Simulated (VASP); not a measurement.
# Zr (P6_3/mmc) in VASP: notebook

The runs below take Zr through vibrations by perturbation theory, elastic constants, with LDA, PBE.

Everything below comes from runs of VASP 6.6.1. Logs are shortened: lines on timing, memory, paths and dates and some standing lists are left out, and cuts for length are marked.

**1. The cell of the first run**

The structure is hexagonal, space group P6_3/mmc (No. 194). Conventional cell: a = 3.232 Å, b = 3.232 Å, c = 5.147 Å, α = 90.00°, β = 90.00°, γ = 120.00°. Within 4.2 Å of Zr (site symmetry -6m2) lie 12 Zr at 3.18 to 3.23 Å.

**2. Vibrations by perturbation theory, LDA**

INCAR reads:

```
  PREC = Accurate
  ENCUT = 520
  EDIFF = 1E-8
  ISMEAR = -1
  SIGMA = 0.05
  LREAL = F
  LASPH = T
  NELM = 60
  ALGO = Normal
  ISIF = 2
  LWAVE = F
  LCHARG = F
  NBANDS = 19
  IBRION = 8
  NSW = 1
```

KPOINTS reads:

```
Automatic mesh
0
Gamma
  7 7 4
```

POSCAR reads:

```
Zr
1.0
    3.2320000000      0.0000000000      0.0000000000
   -1.6160000000      2.7989941050      0.0000000000
    0.0000000000      0.0000000000      5.1470000000
Zr
2
Direct
    0.6666666667      0.3333333333      0.7500000000
    0.3333333333      0.6666666667      0.2500000000
```

Potentials or basis: VASP PAW LDA potentials, release 64 (Zr_sv).

Run with:

```
$ cat potpaw_LDA.64/Zr_sv/POTCAR > POTCAR
$ mpirun -np 1 vasp_std > vasp.out
```

OUTCAR:

```text
PREC = Accurate
   ENCUT = 520
   EDIFF = 1E-8
   ISMEAR = -1
   LREAL = F
   LASPH = T
   NELM = 60
   ISIF = 2
   IBRION = 8
   NSW = 1

 ion  position               nearest neighbor table
   1  0.667  0.333  0.750-   2 3.18   2 3.18   2 3.18   2 3.18   2 3.18   2 3.18
   2  0.333  0.667  0.250-   1 3.18   1 3.18   1 3.18   1 3.18   1 3.18   1 3.18

  LATTYP: Found a hexagonal cell.
 ALAT       =     3.2320000000
 C/A-ratio  =     1.5925123762

  Lattice vectors:

 A1 = (   3.2320000000,   0.0000000000,   0.0000000000)
 A2 = (  -1.6160000000,   2.7989941050,   0.0000000000)
 A3 = (   0.0000000000,   0.0000000000,   5.1470000000)

Analysis of symmetry for initial positions (statically):
=====================================================================
 Subroutine PRICEL returns:
 Original cell was already a primitive cell.

 Routine SETGRP: Setting up the symmetry group for a
 hexagonal supercell.

 Subroutine GETGRP returns: Found 24 space group operations
 (whereof 12 operations were pure point group operations)
 out of a pool of 24 trial point group operations.

The static configuration has the point symmetry D_3d.
 The point group associated with its full space group is D_6h.

Analysis of symmetry for dynamics (positions and initial velocities):
=====================================================================
 Subroutine PRICEL returns:
 Original cell was already a primitive cell.

 Routine SETGRP: Setting up the symmetry group for a
 hexagonal supercell.

 Subroutine GETGRP returns: Found 24 space group operations
 (whereof 12 operations were pure point group operations)
 out of a pool of 24 trial point group operations.

The dynamic configuration has the point symmetry D_3d.
 The point group associated with its full space group is D_6h.

 Subroutine INISYM returns: Found 24 space group operations
 (whereof 12 operations are pure point group operations),
 and found     1 'primitive' translations

----------------------------------------------------------------------------------------

                                     Primitive cell

  volume of cell :      46.5616

  direct lattice vectors                    reciprocal lattice vectors
     3.232000000  0.000000000  0.000000000     0.309405941  0.178635603  0.000000000
    -1.616000000  2.798994105  0.000000000     0.000000000  0.357271206  0.000000000
     0.000000000  0.000000000  5.147000000     0.000000000  0.000000000  0.194287935

  length of vectors
     3.232000000  3.232000000  5.147000000     0.357271206  0.357271206  0.194287935

  position of ions in fractional coordinates (direct lattice)
     0.666666667  0.333333333  0.750000000
     0.333333333  0.666666667  0.250000000

  ion indices of the primitive-cell ions
   primitive index   ion index
                 1           1
                 2           2

----------------------------------------------------------------------------------------

 KPOINTS: Automatic mesh

Automatic generation of k-mesh.
 Grid dimensions read from file:
 generate k-points for:    7    7    4

 Generating k-lattice:

  Cartesian coordinates                     Fractional coordinates (reciprocal lattice)
     0.044200849  0.025519372  0.000000000     0.142857143 -0.000000000  0.000000000
     0.000000000  0.051038744  0.000000000     0.000000000  0.142857143  0.000000000
     0.000000000  0.000000000  0.048571984     0.000000000  0.000000000  0.250000000

  Length of vectors
     0.051038744  0.051038744  0.048571984
[... 77 lines left out ...]
   LORBIT       =      0    0 simple, 1 ext, 2 COOP (PROOUT), +10 PAW based schemes
   GGA     = CA    functional components
   LHFCALC =     F    Hartree Fock is set to
   AEXX    =    0.0000 exact exchange contribution
   IVDW    =     0    specifies the selected vdW correction
   LEPSILON=     F    determine dielectric tensor
   LRPA    =     F    only Hartree local field effects (RPA)
 non-spin polarized calculation
  energy-cutoff  :      520.00
  volume of cell :       46.56
 maximum number of plane-waves:      1272
   NGX = 13   NGY = 13   NGZ = 19

--------------------------------------- Ionic step        1  -------------------------------------------

 number of electron      24.0000000 magnetization

 Free energy of the ion-electron system (eV)
  ---------------------------------------------------
  ext. energy  EPLUGINS =         0.00000000
  ---------------------------------------------------
  free energy    TOTEN  =       -18.52975948 eV

  energy without entropy =      -18.50744305  energy(sigma->0) =      -18.51860126

 E-fermi :   8.8484     XC(G=0): -11.2947

 val. band max:        8.8411470774   @ k =   0.0000   0.0000   0.5000
 cond. band min:       8.8631513613   @ k =   0.2857   0.2857   0.2500
 fundamental gap:      0.0220042839
 Fermi energy:         8.8484074061

 k-point     1 :       0.0000    0.0000    0.0000
  band No.  band energies     occupation
      1     -39.7654      2.00000
      2     -39.6067      2.00000
      3     -18.4448      2.00000
      4     -17.5582      2.00000
      5     -17.5582      2.00000
      6     -17.4190      2.00000
[... 517 lines left out ...]
     18      13.3795      0.00000
     19      16.0226      0.00000

------------------------ aborting loop because EDIFF is reached ----------------------------------------

  FORCE on cell =-STRESS in cart. coord.  units (eV):
  Direction    XX          YY          ZZ          XY          YZ          ZX
  --------------------------------------------------------------------------------------
  -------------------------------------------------------------------------------------
  Total       -1.7092058     -1.7092058     -1.7546527      0.0000000      0.0000000     -0.0000000
  in kB      -58.8135567    -58.8135567    -60.3773791      0.0000000      0.0000000     -0.0000000
  external PRESSURE =     -59.3348308 kB  Pullay stress =       0.0000000 kB

 VOLUME and BASIS-vectors are now :
 -----------------------------------------------------------------------------
  energy-cutoff  :      520.00
  volume of cell :       46.56
      direct lattice vectors                 reciprocal lattice vectors
     3.232000000  0.000000000  0.000000000     0.309405941  0.178635603  0.000000000
    -1.616000000  2.798994105  0.000000000     0.000000000  0.357271206  0.000000000
     0.000000000  0.000000000  5.147000000     0.000000000  0.000000000  0.194287935

 POSITION                                       TOTAL-FORCE (eV/Angst)
 -----------------------------------------------------------------------------------
      1.61600      0.93300      3.86025        -0.000000      0.000000      0.000000
     -0.00000      1.86600      1.28675         0.000000     -0.000000      0.000000
 -----------------------------------------------------------------------------------
    total drift:                               -0.000000      0.000000     -0.000000

  FREE ENERGIE OF THE ION-ELECTRON SYSTEM (eV)
  ---------------------------------------------------
  free  energy   TOTEN  =       -18.5297594763 eV

  energy  without entropy=      -18.5074430488  energy(sigma->0) =      -18.51860126

[... ionic steps 2 to 3 ...]

--------------------------------------- Ionic step        4  -------------------------------------------

------------------------ aborting loop because EDIFF is reached ----------------------------------------

[... ionic steps 5 to 5 ...]

--------------------------------------- Ionic step        6  -------------------------------------------

 Free energy of the ion-electron system (eV)
  ---------------------------------------------------
  ---------------------------------------------------
  free energy    TOTEN  =        -0.73030394 eV

  energy without entropy =       -0.73030394

------------------------ aborting loop because EDIFF is reached ----------------------------------------

 INTERNAL STRAIN TENSOR  FOR ION    1  DIRECTION 3   (eV/Angst):
 -----------------------------------------------------------------------------
     0.17220 -0.00000  0.00000
     0.00000  0.17220 -0.00000
     0.00000 -0.00000 -0.34576

 INTERNAL STRAIN TENSOR FOR ION    2 for displacements in x,y,z  (eV/Angst):
          X           Y           Z          XY          YZ          ZX
  --------------------------------------------------------------------------------
  x     0.00000    -0.00000     0.00000    -2.25856     0.00000     0.00000
  y    -2.25856     2.25856    -0.00000    -0.00000     0.00000     0.00000
  z     0.00000    -0.00000     0.00000     0.00000    -0.00000     0.00000

 SECOND DERIVATIVES (NOT SYMMETRIZED)
 ------------------------------------
               1X          1Y          1Z          2X          2Y          2Z
  1X    -0.364004    0.000000    0.000000    0.364004   -0.000000    0.000000
  1Y    -0.000000   -0.364004    0.000000    0.000000    0.364004    0.000000
  1Z     0.000000    0.000000   -2.520923    0.000000    0.000000    2.520923
  2X     0.364004   -0.000000    0.000000   -0.364004    0.000000    0.000000
  2Y     0.000000    0.364004    0.000000   -0.000000   -0.364004    0.000000
  2Z     0.000000    0.000000    2.520923    0.000000    0.000000   -2.520923

 Eigenvectors and eigenvalues of the dynamical matrix
 ----------------------------------------------------

   1 f  =    3.675284 THz    23.092493 2PiTHz  122.594294 cm-1    15.199748 meV
             X         Y         Z           dx          dy          dz
      1.616000  0.932998  3.860250     0.000000    0.000000    0.707107
     -0.000000  1.865996  1.286750     0.000000    0.000000   -0.707107
[... 16 lines left out ...]
   5 f  =    0.000000 THz     0.000000 2PiTHz    0.000000 cm-1     0.000000 meV
             X         Y         Z           dx          dy          dz
      1.616000  0.932998  3.860250    -0.707107   -0.000000    0.000000
     -0.000000  1.865996  1.286750    -0.707107    0.000000    0.000000

   6 f/i=    0.000000 THz     0.000000 2PiTHz    0.000001 cm-1     0.000000 meV
             X         Y         Z           dx          dy          dz
      1.616000  0.932998  3.860250     0.000000   -0.451863    0.543893
     -0.000000  1.865996  1.286750     0.000000   -0.451863    0.543893

--------------------------------------------------------------------------------------------------------

 ELASTIC MODULI CONTR FROM IONIC RELAXATION (kBar)
 Direction    XX          YY          ZZ          XY          YZ          ZX
 --------------------------------------------------------------------------------
 XX        -482.2146    482.2146     -0.0000     -0.0000     -0.0000      0.0000
 YY         482.2146   -482.2146      0.0000      0.0000      0.0000      0.0000
 ZZ          -0.0000      0.0000     -0.0000     -0.0000     -0.0000      0.0000
 XY          -0.0000      0.0000     -0.0000   -482.2146     -0.0000      0.0000
 YZ          -0.0000      0.0000     -0.0000     -0.0000     -0.0000      0.0000
 ZX           0.0000      0.0000      0.0000      0.0000      0.0000      0.0000
 --------------------------------------------------------------------------------
```

It took 5.9 min on 1 thread of Intel Xeon 8259CL, shared host; peak memory 0.25 GiB.

Results:

* Highest phonon frequency at Γ: 123 cm⁻¹

Phonon frequencies in cm⁻¹ (negative: imaginary):
```
              q point      frequencies
(0.000, 0.000, 0.000)  0 0 0 47 47 123
```

Caveat: the cell stands under pressure or tension, which shifts response properties.

**3. Elastic constants, PBE**

INCAR reads:

```
ALGO = Normal
EDIFF = 1E-8
ENCUT = 600
GGA = PE
IBRION = 6
ISIF = 3
ISMEAR = -1
LASPH = T
LCHARG = F
LREAL = F
LWAVE = F
NELM = 60
NFREE = 2
NSW = 1
POTIM = 0.015
PREC = Accurate
SIGMA = 0.05
```

KPOINTS reads:

```
k-points
0
Gamma
  7 7 4
```

POSCAR is that of step 2.

Potentials or basis: VASP PAW PBE potentials, release 64 (Zr_sv).

Run with:

```
$ cat potpaw_PBE.64/Zr_sv/POTCAR > POTCAR
$ mpirun -np 1 vasp_std > vasp.out
```

Wall time 14 min (1 thread of Intel Xeon 8259CL, shared host); peak memory 0.27 GiB.

The run converged. Its results:

```yaml
Voigt_bulk_modulus: 96 GPa
Highest_phonon_frequency_at_Γ: 140 cm⁻¹
```

Phonon frequencies in cm⁻¹ (negative: imaginary):
```csv
q point,frequencies
"(0.000, 0.000, 0.000)",0 0 0 54 54 140
```

Elastic tensor in Voigt notation (GPa, in the Cartesian axes of the cell as first typed):
```
 56 162  69   0   0   0
162  56  69   0   0   0
 69  69 148   0   0   0
  0   0   0  22   0   0
  0   0   0   0  22   0
  0   0   0   0   0 -53
```

Clamped-ion elastic tensor (GPa):
```
137  80  69   0   0   0
 80 137  69   0   0   0
 69  69 148   0   0   0
  0   0   0  22   0   0
  0   0   0   0  22   0
  0   0   0   0   0  28
```

On the elastic constants: the cell is under a pressure of 0.57 GPa, the mean of the first three numbers on OUTCAR's first "in kB" line. That line isn't among those quoted here. With IBRION = 6, VASP's tables follow a convention in which the nine constants of the upper-left block (C11, C12, …, C33) lack the cell's pressure, while stability, moduli and sound speeds follow from the slopes of stress against strain, which include it. So 0.57 GPa was added to those nine, and the others, such as C44, are unchanged. That makes C11 56 GPa in place of 55, and the Voigt bulk modulus 96 GPa in place of 95.

Caveat: the elastic tensor has a negative eigenvalue, so either the cell is unstable as it stands or the mesh is too thin.
